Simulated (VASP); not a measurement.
A run of VASP 6.6.1 is set up as follows.

INCAR

```
SYSTEM = Zn2Sn5N
ALGO = Normal
EDIFF = 1E-7
EDIFFG = -0.08
ENCUT = 1330
GGA = PE
GGA_COMPAT = .FALSE.
IBRION = 2
ISIF = 3
ISMEAR = 0
LASPH = .TRUE.
LCHARG = .FALSE.
LREAL = .FALSE.
LWAVE = .FALSE.
NELM = 120
NELMIN = 4
NSW = 36
PREC = Accurate
SIGMA = 0.2
```

The input KPOINTS:

```
k-points
0
G
  3 3 3
  0 0 0
```

Contents of POSCAR:

```
Zn2Sn5N
1.0
    5.8341717100      0.0000000000      0.0000000000
    0.0000000000      5.8341717100      0.0000000000
    0.0000000000      0.0000000000      5.7627050500
Zn Sn N
2 5 1
Direct
    0.5000000000      0.5000000000      0.0000000000
    0.0000000000      0.0000000000      0.5000000000
    0.7129857000      0.0000000000      0.5000000000
    0.2870143000      0.0000000000      0.5000000000
    0.0000000000      0.2870143000      0.5000000000
    0.0000000000      0.7129857000      0.5000000000
    0.0000000000      0.0000000000      0.0000000000
    0.5000000000      0.5000000000      0.5000000000
```

Potentials or basis: VASP PAW PBE potentials, release 64 (Zn, Sn_d, N_h).

The run is started by

```console
$ cat potpaw_PBE.64/Zn/POTCAR potpaw_PBE.64/Sn_d/POTCAR potpaw_PBE.64/N_h/POTCAR > POTCAR
$ mpirun -np 1 vasp_std > vasp.out
```

**Question.** What does it give for the relaxed volume?

**Answer.** 38.19 Å³/atom.

**Question.** Estimate the band gap on the k mesh.

**Answer.** Zero (an odd number of electrons rules out a gap without spin polarisation).

**Question.** Predict the space group after relaxing (to 0.1 Å).

**Answer.** P4/mmm (No. 123).

Forces in eV/Å, atoms in the order of the input:
```
Zn   0.000  0.000  0.000
Zn   0.000  0.000  0.000
Sn   0.002  0.000  0.000
Sn  -0.002  0.000  0.000
Sn   0.000 -0.002  0.000
Sn   0.000  0.002  0.000
Sn   0.000  0.000  0.000
N    0.000  0.000  0.000
```

Caveat: the k points lie up to 0.45 Å⁻¹ apart in the final cell, too coarse for converged energies and pressures of a metal; the volume moved by over 15 % at a fixed basis, so the end points are rough; spin-orbit coupling is left out, which moves the levels of the heavy elements.

Run time: the PBE cell relaxation behind this (8 atoms in its input) took 1.7 h of wall time on one MPI rank of Intel Xeon 6975P-C (Granite Rapids). The host was shared with other jobs, which can slow a run.
